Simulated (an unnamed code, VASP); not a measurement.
**Two plane-wave programs on LaSi2Pt2**

```
CELL_PARAMETERS angstrom
4.30594 0.00000 0.00000
0.00000 4.30594 0.00000
0.00000 0.00000 9.86875
ATOMIC_POSITIONS crystal
La 0.00000 0.50000 0.25605
La 0.50000 0.00000 0.74395
Si 0.00000 0.00000 0.50000
Si 0.50000 0.50000 0.50000
Si 0.00000 0.50000 0.87184
Si 0.50000 0.00000 0.12816
Pt 0.00000 0.00000 0.00000
Pt 0.50000 0.50000 0.00000
Pt 0.00000 0.50000 0.62046
Pt 0.50000 0.00000 0.37954
```

Alike in both runs: task single point; functional r2SCAN; k mesh 4 × 4 × 2; occupations gaussian, width 0.1 eV; no spin polarisation.

|  | VASP | unnamed code |
| --- | --- | --- |
| version | VASP 6.6.1 | unnamed code |
| potentials or method | VASP PAW PBE potentials, release 64 (La, Si, Pt) | scalar-relativistic, plane waves, PAW |
| plane-wave cutoff (eV) | 550 | 500 |
| valence electrons in the cell | 78 | 110 |

The unnamed code gave:

- gap on the k mesh at the Fermi level (eV): none
- pressure (GPa): -0.3
- traceless stress, the component that is largest in VASP (GPa): 1.10
- rms of the force components (eV/Å): 0.153

Estimate VASP's values.

gap on the k mesh at the Fermi level (eV): none; pressure (GPa): -0.3; traceless stress, the component that is largest in VASP (GPa): 1.08; rms of the force components (eV/Å): 0.155.

VASP's potentials were made for PBE, not for r2SCAN. Atom by atom the forces differ by 0.005 eV/Å (rms over components). A gap of «none» marks a metal or a gap that the smearing closes. With one functional, cell and mesh, what is left measures potentials, basis and numerics. VASP's potentials hold 78 valence electrons a cell and the unnamed code's 110, so a difference there can come from the potentials and not from the codes.

The k mesh is coarse, so the values compare programs but aren't converged. Neither program's run includes spin-orbit coupling.

How long it took:

|  | VASP | unnamed code |
| --- | --- | --- |
| wall time | not given | 6.3 s |
| run on | 1 core | 4 threads |
| processor | Intel Xeon 8481C | Arm Neoverse V1 |
| launch command | `mpirun -np 1 vasp_std > vasp.out` | `dft run input.yaml --threads 4 --pin off --max-ram 10240MiB --backend cpu --events-out ev --progress --plain --runs-dir out` |

Each time is that of a single run on a host shared with other jobs, which can slow it. A time includes anything else that the run computed. The unnamed code was a development build.
